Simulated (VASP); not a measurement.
## RuIF: single point with HSE06

RuIF, a slab with vacuum:

```
Ru F I
1.0
     3.63677    0.00000    0.00000
    -1.81839    3.14954    0.00000
     0.00000    0.00000   30.00730
Ru F I
1 1 1
Direct
  0.33333 0.66667 0.30020
  0.66667 0.33333 0.34445
  0.66667 0.33333 0.25513
```

| Property | Result |
| --- | --- |
| Program | VASP 6.6.1 |
| Task | single point |
| Functional | HSE06 |
| Potentials or basis | VASP PAW PBE potentials, release 64 (Ru_pv, F, I) |
| Cutoff | 520 eV |
| k mesh | 6 × 6 × 1 |
| Occupations | gaussian, width 0.01 eV |
| Spin | no spin polarisation |

| Item | Value |
| --- | --- |
| Largest force | 0.267 eV/Å |
| Band gap on the k mesh | 2.17 eV (least direct gap 2.27 eV) |

Forces on the atoms (eV/Å):
```
Ru   0.000  0.000  0.267
F    0.000  0.000 -0.120
I    0.000  0.000 -0.147
```

Levels at points of the mesh, in eV from the valence-band top:
```tsv
k point	band 11	band 12	band 13	band 14	band 15	band 16	band 17	band 18
(0.00, 0.00, 0.00)	-2.24	-0.64	-0.28	-0.28	3.25	3.25	4.11	4.86
(0.50, 0.00, 0.00)	-2.24	-1.49	-0.20	-0.13	2.30	3.13	5.43	6.66
```

Wall time 72 min on 1 thread of Intel(R) Xeon(R) Platinum 8488C (Sapphire Rapids) (shared host), peak memory 0.67 GiB.

Caveat: the PAW data sets were made with another functional, which shifts forces and pressure a little; spin-orbit coupling is left out, which moves the levels of the heavy elements.
